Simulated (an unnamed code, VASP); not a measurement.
# Two plane-wave programs on In3Se

The input INCAR:

```
PREC     = Accurate       # precision mode
ENCUT    = 600            # plane-wave cutoff, eV
EDIFF    = 1E-6           # SCF threshold, eV
ISMEAR   = 0              # smearing method
SIGMA    = 0.1            # smearing width, eV
LREAL    = False          # projectors in reciprocal space
LASPH    = True           # aspherical terms in the spheres
NELM     = 60             # most SCF steps
ALGO     = Normal         # electronic algorithm
ISIF     = 3              # what is computed and relaxed
LWAVE    = False          # write WAVECAR
LCHARG   = False          # write CHGCAR
GGA      = PE             # functional
IBRION   = 2              # ionic algorithm
NSW      = 90             # ionic steps
EDIFFG   = -0.04          # ionic threshold
```

File KPOINTS:

```
regular mesh
0
Gamma
  4 4 4
```

Contents of POSCAR:

```
In3Se
1.0
    4.4687999100      0.0000000000      0.0000000000
    0.0000000000      4.4687999100      0.0000000000
    0.0000000000      0.0000000000      6.1872888800
In Se
3 1
Direct
    0.0000000000      0.5000000000      0.0000000000
    0.5000000000      0.0000000000      0.0000000000
    0.5000000000      0.5000000000      0.0000000000
    0.5000000000      0.5000000000      0.5000000000
```

Input for the unnamed code:

```yaml
crystal:
  lattice:
    - [4.46879991, 0.0, 0.0]
    - [0.0, 4.46879991, 0.0]
    - [0.0, 0.0, 6.18728888]
  atoms:
    - { symbol: In, position: [0.0, 0.5, 0.0] }
    - { symbol: In, position: [0.5, 0.0, 0.0] }
    - { symbol: In, position: [0.5, 0.5, 0.0] }
    - { symbol: Se, position: [0.5, 0.5, 0.5] }
basis:
  ecutwfc: 420
kpoints:
  mp_grid: { grid: [4, 4, 4] }
hamiltonian:
  xc: pbe
scf:
  occupations: { method: gaussian, width: 0.1 }
  lower_state_search: "off"
output:
  forces: true
  stress: true
  eigenvalues: true
relax:
  adjacent_minimum: "off"
  f_tol: 0.04
  max_steps: 70
  cell: { stress_tol: 0.4 }
```

Alike in both runs: task relaxation of cell and atoms; functional PBE; k mesh 4 × 4 × 4; occupations gaussian, width 0.1 eV; no spin polarisation.

|  | VASP | unnamed code |
| --- | --- | --- |
| version | VASP 6.6.1 | unnamed code |
| potentials or method | VASP PAW PBE potentials, release 64 (In_d, Se), cutoff 600 eV | scalar-relativistic, plane waves, PAW |
| valence electrons in the cell | 45 | 55 |

VASP gave:

- gap on the k mesh at the Fermi level, each at its own relaxed structure (eV): none
- relaxed volume (Å³/atom): 46.96
- relaxed cell length with the largest relative difference (Å): 5.874

Question: Which values does the unnamed code return?

Answer: gap on the k mesh at the Fermi level, each at its own relaxed structure (eV): none; relaxed volume (Å³/atom): 46.76; relaxed cell length with the largest relative difference (Å): 5.859.

A gap of «none» marks a metal or a gap that the smearing closes. VASP's potentials hold 45 valence electrons a cell and the unnamed code's 55, so a difference there can come from the potentials and not from the codes.

Noted on VASP's run: the volume moved by over 15 %.

Run times:

- unnamed code: 45 s of wall time on 1 thread of an Intel Xeon 6975P-C (Granite Rapids), started by `dft run input.yaml --threads 1 --pin off --max-ram 2560MiB --backend cpu --events-out ev --progress --plain --runs-dir out`.

Each run was timed once on a shared host, so it is rough. The unnamed code's time covers its whole relaxation, of 13 steps. The unnamed code was a development build.
